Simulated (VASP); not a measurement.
## K: single point with PBE

Crystal: K.

```
K
1.0
    -2.20811    2.20811    8.04587
     2.20811   -2.20811    8.04587
     2.20811    2.20811   -8.04587
K
2
Cartesian
  2.1003 -0.0538 4.1208
  0.0402 -0.0223 8.0874
```

```yaml
Program: VASP 6.6.1
Task: single point
Functional: PBE
Potentials_or_basis: VASP PAW PBE potentials, release 64 (K_sv)
Cutoff: 520 eV
k_mesh: 6 × 6 × 6
Occupations: gaussian, width 0.1 eV
Spin: no spin polarisation
Dipole_correction: no
Further_INCAR_settings: ALGO = Fast; EDIFF = 1e-06; NBANDS = 16
```

The pressure is -0.1 GPa, the largest force is 0.027 eV/Å and the band gap on the k mesh is zero (band 9 reaches 1.09 eV, above the bottom of band 10 at -1.64 eV).

Forces in eV/Å, atoms in the order of the input:
```
K    0.003  0.000 -0.027
K   -0.003  0.000  0.027
```

Stress tensor (GPa, compression positive):
```
-0.05  0.00 -0.06
 0.00 -0.08  0.01
-0.06  0.01 -0.04
```

Levels at points of the mesh, in eV from the Fermi level:
| k point | band 6 | band 7 | band 8 | band 9 | band 10 | band 11 | band 12 | band 13 |
| --- | --- | --- | --- | --- | --- | --- | --- | --- |
| (0.00, 0.00, 0.00) | -15.74 | -15.74 | -15.73 | -2.10 | 0.20 | 0.38 | 3.12 | 3.12 |
| (0.50, 0.00, 0.00) | -15.74 | -15.74 | -15.73 | -0.02 | 0.15 | 0.95 | 1.18 | 2.44 |
| (0.00, 0.50, 0.00) | -15.74 | -15.73 | -15.73 | -0.03 | 0.16 | 0.94 | 1.21 | 2.46 |
| (0.00, 0.50, 0.50) | -15.74 | -15.74 | -15.73 | -0.03 | 0.16 | 0.95 | 1.19 | 2.44 |
| (0.50, 0.00, 0.50) | -15.75 | -15.74 | -15.73 | -0.01 | 0.15 | 0.96 | 1.17 | 2.48 |
| (0.50, 0.50, 0.00) | -15.79 | -15.75 | -15.75 | 1.30 | 1.33 | 1.93 | 1.94 | 2.49 |
| (0.00, 0.00, 0.50) | -15.79 | -15.75 | -15.75 | 1.29 | 1.34 | 1.93 | 1.94 | 2.49 |
| (0.50, 0.50, 0.50) | -15.74 | -15.73 | -15.73 | -1.47 | -1.43 | 2.34 | 2.39 | 3.23 |

It took 7.1 min on 1 thread of Intel(R) Xeon(R) 6975P-C (Granite Rapids), with other jobs on the host, peak memory 0.68 GiB.
